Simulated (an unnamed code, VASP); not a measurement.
## AlAs: VASP beside the unnamed code

```
CELL_PARAMETERS angstrom
4.05003 0.00000 0.00000
0.00000 4.05003 0.00000
0.00000 0.00000 30.75094
ATOMIC_POSITIONS crystal
As 0.00000 0.50000 0.24390
As 0.50000 0.00000 0.33702
As 0.00000 0.50000 0.43015
As 0.50000 0.00000 0.52328
As 0.00000 0.50000 0.61641
As 0.50000 0.00000 0.70954
Al 0.50000 0.50000 0.29046
Al 0.00000 0.00000 0.38359
Al 0.50000 0.50000 0.47672
Al 0.00000 0.00000 0.56985
Al 0.50000 0.50000 0.66298
Al 0.00000 0.00000 0.75610
```

Alike in both runs: task single point; functional PBE; k mesh 7 × 7 × 1; occupations gaussian, width 0.05 eV; no spin polarisation.

```csv
,VASP,unnamed code
version,VASP 6.6.1,unnamed code
potentials or method,"VASP PAW PBE potentials, release 64 (As, Al)","scalar-relativistic, plane waves, PAW"
plane-wave cutoff (eV),520,420
valence electrons in the cell,48,108
```

```csv
,VASP,unnamed code,unnamed code less VASP
gap on the k mesh at the Fermi level (eV),none,none,-
rms of the force components (eV/Å),0.118,0.118,-0.0005
```

A gap of «none» marks a metal or a gap that the smearing closes. The functional is the same, so the differences come from potentials, cutoffs and numerics. VASP's potentials hold 48 valence electrons a cell and the unnamed code's 108, so a difference there can come from the potentials and not from the codes.

Cost of the runs:

|  | VASP | unnamed code |
| --- | --- | --- |
| wall time | not given | 64 s |
| run on | 1 core | 1 thread |
| processor | Intel Xeon Platinum 8275CL (Skylake/Cascade Lake) | Intel Xeon Platinum 8259CL (Skylake/Cascade Lake) |
| launch command | `mpirun -np 1 vasp_std > vasp.out` | `dft run input.yaml --threads 1 --pin off --max-ram 2560MiB --backend cpu --events-out ev --progress --plain --runs-dir out` |

Each run was timed once on a shared host, so it is rough. A time includes anything else that the run computed. The unnamed code was a development build.
